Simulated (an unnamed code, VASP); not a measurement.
**One calculation of C, two programs**

File INCAR:

```
SYSTEM = C
PREC     = Accurate       ! precision mode
ENCUT    = 600            ! plane-wave cutoff, eV
EDIFF    = 1E-7           ! SCF threshold, eV
ISMEAR   = 0              ! smearing method
SIGMA    = 0.1            ! smearing width, eV
LREAL    = .FALSE.        ! projectors in reciprocal space
LASPH    = .TRUE.         ! aspherical terms in the spheres
NELM     = 120            ! most SCF steps
ALGO     = Normal         ! electronic algorithm
ISIF     = 3              ! what is computed and relaxed
LWAVE    = .FALSE.        ! write WAVECAR
LCHARG   = .FALSE.        ! write CHGCAR
GGA      = PS             ! functional
IBRION   = 2              ! ionic algorithm
NSW      = 90             ! ionic steps
EDIFFG   = -0.04          ! ionic threshold
GGA_COMPAT= .FALSE.      
NELMIN   = 4
```

KPOINTS

```
Automatic mesh
0
G
  8 8 8
  0 0 0
```

Contents of POSCAR:

```
C
1.0
    2.2520393339      0.0000000000      0.0000000000
    0.0000000000      2.2520393339      0.0000000000
    0.0000000000      0.0000000000      2.2520393339
C
1
Direct
    0.0000000000      0.0000000000      0.0000000000
```

Input for the unnamed code:

```yaml
crystal:
  lattice:
    - [2.2520393339, 0.0, 0.0]
    - [0.0, 2.2520393339, 0.0]
    - [0.0, 0.0, 2.2520393339]
  atoms:
    - { symbol: C, position: [0.0, 0.0, 0.0] }
basis:
  ecutwfc: 420
kpoints:
  mp_grid: { grid: [8, 8, 8] }
hamiltonian:
  xc: pbesol
scf:
  occupations: { method: gaussian, width: 0.1 }
  lower_state_search: "off"
output:
  forces: true
  stress: true
  eigenvalues: true
relax:
  adjacent_minimum: "off"
  f_tol: 0.04
  max_steps: 70
  cell: { stress_tol: 0.4 }
```

Alike in both runs: task relaxation of cell and atoms; functional PBEsol; k mesh 8 × 8 × 8; occupations gaussian, width 0.1 eV; no spin polarisation.

```csv
,VASP,unnamed code
version,VASP 6.6.1,unnamed code
potentials or method,"VASP PAW PBE potentials, release 64 (C), cutoff 600 eV","scalar-relativistic, plane waves, PAW"
valence electrons in the cell,4,4
```

```tsv
	VASP	unnamed code	unnamed code less VASP
gap on the k mesh at the Fermi level, each at its own relaxed structure (eV)	none	none	-
relaxed volume (Å³/atom)	5.30	5.29	-0.005
relaxed length of the cell vector where the two differ most in proportion (Å)	1.743	1.743	-0.0006
```

VASP's potentials were made for PBE, not for PBEsol. A gap of «none» marks a metal or a gap that the smearing closes.

Noted on VASP's run: the volume moved by over 15 %.
